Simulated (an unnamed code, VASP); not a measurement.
## Hg in VASP and in the unnamed code

File INCAR:

```
SYSTEM = Hg
ALGO = Normal
EDIFF = 1E-6
ENCUT = 500
GGA = PE
GGA_COMPAT = .False.
ISIF = 2
ISMEAR = 0
LASPH = .True.
LCHARG = .True.
LELF = .True.
LREAL = .False.
LVHAR = .True.
LWAVE = .False.
NBANDS = 12
NELM = 120
PREC = Accurate
SIGMA = 0.1
```

The input KPOINTS:

```
k-points
0
Gamma
  8 8 8
  0 0 0
```

Contents of POSCAR:

```
Hg
1.0
    0.0000000000      2.2343644656      2.2343644656
    2.2343644656      0.0000000000      2.2343644656
    2.2343644656      2.2343644656      0.0000000000
Hg
1
Direct
    0.0000000000      0.0000000000      0.0000000000
```

Input for the unnamed code:

```yaml
crystal:
  lattice:
    - [0.0, 2.2343644656, 2.2343644656]
    - [2.2343644656, 0.0, 2.2343644656]
    - [2.2343644656, 2.2343644656, 0.0]
  atoms:
    - { symbol: Hg, position: [0.0, 0.0, 0.0] }
basis:
  ecutwfc: 420
kpoints:
  mp_grid: { grid: [8, 8, 8] }
hamiltonian:
  xc: pbe
scf:
  occupations: { method: gaussian, width: 0.1 }
output:
  forces: true
  stress: true
  eigenvalues: true
```

Alike in both runs: task single point; functional PBE; k mesh 8 × 8 × 8; occupations gaussian, width 0.1 eV; no spin polarisation.

|  | VASP | unnamed code |
| --- | --- | --- |
| version | VASP 6.6.1 | unnamed code |
| potentials or method | VASP PAW PBE potentials, release 64 (Hg) | scalar-relativistic, plane waves, PAW |
| plane-wave cutoff (eV) | 500 | 420 |
| valence electrons in the cell | 12 | 20 |

```tsv
	VASP	unnamed code	unnamed code less VASP
gap on the k mesh at the Fermi level (eV)	none	none	-
pressure (GPa)	7.8	7.3	-0.42
```

A gap of «none» marks a metal or a gap that the smearing closes. The functional is the same, so the differences come from potentials, cutoffs and numerics. VASP's potentials hold 12 valence electrons a cell and the unnamed code's 20, so a difference there can come from the potentials and not from the codes.

Spin-orbit coupling is off throughout.

How long it took:

- unnamed code: 2.5 s of wall time on 1 thread (processor not recorded), started by `dft run input.yaml --threads 1 --pin off --max-ram 1331MiB --backend cpu --events-out ev --progress --plain --runs-dir out`.

Each time is that of a single run on a host shared with other jobs, which can slow it. A time includes anything else that the run computed. The unnamed code was a development build. These times show the scale of the cost.
